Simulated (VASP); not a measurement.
Write the native input for VASP 6.6.1 that does the following.

| Item | Value |
| --- | --- |
| Task | single point |
| Functional | PBE |
| Potentials or basis | VASP PAW PBE potentials, release 64 (Mn_pv, S) |
| Cutoff | 400 eV |
| k mesh | 16 × 16 × 16 |
| Occupations | gaussian, width 0.1 eV |
| Spin | no spin polarisation |
| Dipole correction | no |
| k mesh for the DOS | 24 × 24 × 24 |
| Occupations for the DOS | tetrahedron |
| Further INCAR settings | ALGO = Normal; EDIFF = 1e-06; NBANDS = 16 |

MnS:

```xyz
2
Lattice="0.0000 2.3468 2.3468 2.3468 0.0000 2.3468 2.3468 2.3468 0.0000" Properties=species:S:1:pos:R:3 pbc="T T T"
Mn    0.0000    0.0000    0.0000
S     2.3468    2.3468    2.3468
```

The input as run:

POSCAR

```
MnS
1.0
    0.0000000000      2.3468236396      2.3468236396
    2.3468236396      0.0000000000      2.3468236396
    2.3468236396      2.3468236396      0.0000000000
Mn S
1 1
Direct
    0.0000000000      0.0000000000      0.0000000000
    0.5000000000      0.5000000000      0.5000000000
```

INCAR.step1

```
ALGO = Normal ; EDIFF = 1E-6
ENCUT = 400 ; GGA = PE
GGA_COMPAT = F ; ISIF = 2
ISMEAR = 0 ; LASPH = T
LCHARG = T ; LMAXMIX = 4
LORBIT = 11 ; LREAL = F
LWAVE = F ; NBANDS = 16
NEDOS = 2001 ; NELM = 120
PREC = Accurate ; SIGMA = 0.1
```

KPOINTS.step1

```
k-points
0
Gamma
  16 16 16
```

INCAR.step2

```
ALGO = Normal ; EDIFF = 1E-6
ENCUT = 400 ; GGA = PE
GGA_COMPAT = F ; ICHARG = 11
ISIF = 2 ; ISMEAR = -5
LASPH = T ; LCHARG = F
LMAXMIX = 4 ; LORBIT = 11
LREAL = F ; LWAVE = F
NBANDS = 16 ; NEDOS = 2001
NELM = 120 ; PREC = Accurate
SIGMA = 0.1
```

KPOINTS.step2

```
k-points
0
Gamma
  24 24 24
```

Potentials or basis: VASP PAW PBE potentials, release 64 (Mn_pv, S).

Launch:

```console
$ cat potpaw_PBE.64/Mn_pv/POTCAR potpaw_PBE.64/S/POTCAR > POTCAR
$ cp INCAR.step1 INCAR
$ cp KPOINTS.step1 KPOINTS
$ mpirun -np 1 vasp_std > vasp.out
$ cp INCAR.step2 INCAR
$ cp KPOINTS.step2 KPOINTS
$ mpirun -np 1 vasp_std > vasp.out
```

Results of the run:

* Valence electrons inside the program's atomic spheres: Mn 11.79; S 3.72

Caveat: an odd number of electrons without spin polarisation forces a metal; a magnetic or distorted state may lie lower; the run has no spin polarisation.

Run time: 73 s on 1 thread of Intel(R) Xeon(R) Processor (Emerald Rapids) (shared host), peak memory 0.23 GiB.
